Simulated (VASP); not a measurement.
**CN2O: single point with PBE+D3(BJ)**

The system is CN2O.

```
CELL_PARAMETERS angstrom
4.45976 -4.45976 0.00000
4.45976 4.45976 0.00000
0.00000 0.00000 6.34210
ATOMIC_POSITIONS crystal
C 0.51049 0.82322 0.60238
C 0.10681 0.07184 0.75152
C 0.43168 0.26838 0.36795
C 0.85291 0.57299 0.39589
N 0.53326 0.78626 0.08557
N 0.16474 0.54634 0.88932
N 0.97082 0.17829 0.18674
N 0.64640 0.34648 0.90135
N 0.01555 0.61910 0.83582
N 0.38388 0.87856 0.09669
N 0.51028 0.27292 0.81726
N 0.83921 0.07984 0.14377
O 0.66818 0.89029 0.66800
O 0.00912 0.17699 0.64058
O 0.30964 0.40193 0.38070
O 0.96401 0.70196 0.34167
```

This cell differs from its parent crystal: dynamics (nvt langevin) at 300 K, volume x 1.03, from the last frame before.

```yaml
Program: VASP 6.6.1
Task: single point
Functional: PBE
Dispersion: D3(BJ)
Potentials_or_basis: VASP PAW PBE potentials, release 64 (C, N, O)
Cutoff: 520 eV
k_mesh: 2 × 2 × 2, shifted
Occupations: fermi-dirac, width 0.0259 eV
Spin: no spin polarisation
```

```json
{"Pressure": "5.2 GPa", "Largest force": "7.024 eV/Å", "Band gap on the k mesh": "5.41 eV (least direct gap 5.43 eV)", "Dispersion energy per atom": "-0.091 eV"}
```

Forces in eV/Å, atoms in the order of the input:
```
C    1.416 -0.542  0.547
C   -0.071  0.255 -0.500
C    0.095  0.263 -0.028
C   -1.711 -0.120  0.427
N   -0.187 -0.399  0.073
N    0.459 -1.510  0.588
N    6.703 -1.058  1.811
N    0.017  0.340 -0.168
N   -0.498  1.653 -0.507
N   -0.070  0.408  0.245
N    0.176  0.028  0.035
N   -6.571  0.776 -1.567
O   -1.624  0.665 -0.678
O   -0.054 -0.413  0.300
O    0.222 -0.347 -0.048
O    1.697  0.001 -0.531
```

Stress tensor (GPa, compression positive):
```
 8.10 -0.61  0.92
-0.61  4.16 -0.41
 0.92 -0.41  3.27
```

Levels at points of the mesh, in eV from the valence-band top:
```tsv
k point	band 38	band 39	band 40	band 41	band 42	band 43
(0.25, 0.25, 0.25)	-0.41	-0.20	-0.08	5.49	5.63	5.86
```

Run time: 67 s on 1 thread of Intel(R) Xeon(R) Platinum 8124M CPU @ 3.00GHz (Skylake/Cascade Lake), on a shared host, peak memory 0.32 GiB.

Caveat: the standard files for N, O and F lose accuracy on very short bonds; the cell stands under pressure; the atoms stand as in a frame of molecular dynamics; a shifted mesh leaves out Γ, where band edges can lie; forces of over 1 eV/Å act on the atoms, so gaps and moduli don't describe the material at rest. A k mesh can miss the band edges.
